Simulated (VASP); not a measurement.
The system is Ta3Ga.

```
Ta Ga
1.0
     4.04283    0.00000    0.00000
     0.00000    4.04283    0.00000
     0.00000    0.00000    4.04283
Ta Ga
3 1
Direct
  0.00000 0.50000 0.50000
  0.50000 0.00000 0.50000
  0.50000 0.50000 0.00000
  0.00000 0.00000 0.00000
```

| Quantity | Value |
| --- | --- |
| Program | VASP 6.6.1 |
| Task | relaxation of cell and atoms |
| Functional | r2SCAN |
| Potentials or basis | VASP PAW PBE potentials, release 64 (Ta_pv, Ga_d) |
| Cutoff | 600 eV |
| k mesh | 4 × 4 × 4 |
| Occupations | gaussian, width 0.1 eV |
| Spin | no spin polarisation |

At the start: pressure 9.4 GPa; volume 16.52 Å³/atom.

Problem. How do energy, volume and symmetry change on relaxing?

Solution. Over 3 steps the energy falls by 21.9 meV/atom and the volume is 17.31 Å³/atom (+4.8 %); space group Pm-3m (No. 221, to 0.1 Å) before and after.

Step by step:
| step | energy change (eV) | largest force (eV/Å) | pressure (GPa) | volume (Å³) |
| --- | --- | --- | --- | --- |
| 1 | 0.0000 | 0.0000 | 9.42 | 66.08 |
| 2 | 0.2389 | 0.0000 | -14.58 | 75.81 |
| 3 | -0.0875 | 0.0000 | -0.22 | 69.25 |

Final structure:
```cif
data_structure
_symmetry_space_group_name_H-M 'P 1'
_symmetry_Int_Tables_number 1
_cell_length_a 4.1066
_cell_length_b 4.1066
_cell_length_c 4.1066
_cell_angle_alpha 90.000
_cell_angle_beta 90.000
_cell_angle_gamma 90.000
_cell_volume 69.25
loop_
_atom_site_label
_atom_site_type_symbol
_atom_site_fract_x
_atom_site_fract_y
_atom_site_fract_z
_atom_site_occupancy
Ta1 Ta 0.00000 0.50000 0.50000 1
Ta2 Ta 0.50000 0.00000 0.50000 1
Ta3 Ta 0.50000 0.50000 0.00000 1
Ga1 Ga 0.00000 0.00000 0.00000 1
```

Caveat: the k points lie up to 0.38 Å⁻¹ apart in the final cell, too coarse for converged energies and pressures of a metal; the PAW data sets were made with another functional, which shifts forces and pressure a little.

The r2SCAN cell relaxation behind this (4 atoms in its input) needed 2.3 min of wall time on one MPI rank of Intel Xeon 8481C. Command: `mpirun -np 1 vasp_std > vasp.out`. The host was shared, so the time is rough.
